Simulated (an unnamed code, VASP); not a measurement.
One calculation of Sn3Se, two programs

File INCAR:

```
  PREC = Accurate
  ENCUT = 520
  EDIFF = 1E-6
  ISMEAR = 0
  SIGMA = 0.15
  LREAL = F
  LASPH = T
  NELM = 100
  ALGO = Normal
  ISIF = 2
  LWAVE = F
  LCHARG = F
  GGA = PS
  NBANDS = 32
```

File KPOINTS:

```
regular mesh
0
Gamma
  12 12 12
```

File POSCAR:

```
Sn3Se
1.0
    0.0000000000      3.6581854746      3.6581854746
    3.6581854746      0.0000000000      3.6581854746
    3.6581854746      3.6581854746      0.0000000000
Sn Se
3 1
Direct
    0.2500000000      0.2500000000      0.2500000000
    0.7500000000      0.7500000000      0.7500000000
    0.5000000000      0.5000000000      0.5000000000
    0.0307529514     -0.0307529514     -0.0307529514
```

Input for the unnamed code:

```yaml
crystal:
  lattice:
    - [0.0, 3.6581854746, 3.6581854746]
    - [3.6581854746, 0.0, 3.6581854746]
    - [3.6581854746, 3.6581854746, 0.0]
  atoms:
    - { symbol: Sn, position: [0.25, 0.25, 0.25] }
    - { symbol: Sn, position: [0.75, 0.75, 0.75] }
    - { symbol: Sn, position: [0.5, 0.5, 0.5] }
    - { symbol: Se, position: [0.0307529514, -0.0307529514, -0.0307529514] }
basis:
  ecutwfc: 420
kpoints:
  mp_grid: { grid: [12, 12, 12] }
hamiltonian:
  xc: pbesol
scf:
  occupations: { method: gaussian, width: 0.15 }
output:
  forces: true
  stress: true
  eigenvalues: true
```

Alike in both runs: task single point; functional PBEsol; k mesh 12 × 12 × 12; occupations gaussian, width 0.15 eV; no spin polarisation.

```csv
,VASP,unnamed code
version,VASP 6.6.1,unnamed code
potentials or method,"VASP PAW PBE potentials, release 64 (Sn_d, Se)","scalar-relativistic, plane waves, PAW"
plane-wave cutoff (eV),520,420
valence electrons in the cell,48,58
```

|  | VASP | unnamed code | unnamed code less VASP |
| --- | --- | --- | --- |
| gap on the k mesh at the Fermi level (eV) | none | none | - |
| pressure (GPa) | 0.6 | 0.5 | -0.01 |
| traceless stress, the component that is largest in VASP (GPa) | -0.18 | -0.18 | +0.002 |
| rms of the force components (eV/Å) | 0.110 | 0.109 | -0.0008 |

VASP's potentials were made for PBE, not for PBEsol. Atom by atom the forces differ by 0.001 eV/Å (rms over components). A gap of «none» marks a metal or a gap that the smearing closes. With one functional, cell and mesh, what is left measures potentials, basis and numerics. VASP's potentials hold 48 valence electrons a cell and the unnamed code's 58, so a difference there can come from the potentials and not from the codes.

Run times:

|  | unnamed code | VASP |
| --- | --- | --- |
| wall time | 24 s | not given |
| run on | 1 thread | 1 core |
| processor | Intel Xeon 6975P-C (Granite Rapids) | Intel Xeon 6975P-C (Granite Rapids) |
| launch command | `dft run input.yaml --threads 1 --pin off --max-ram 2560MiB --backend cpu --events-out ev --progress --plain --runs-dir out` | `mpirun -np 1 vasp_std > vasp.out` |

Each run was timed once on a shared host, so it is rough. A run may also have computed things that aren't shown. The unnamed code was a development build. These times show the scale of the cost.
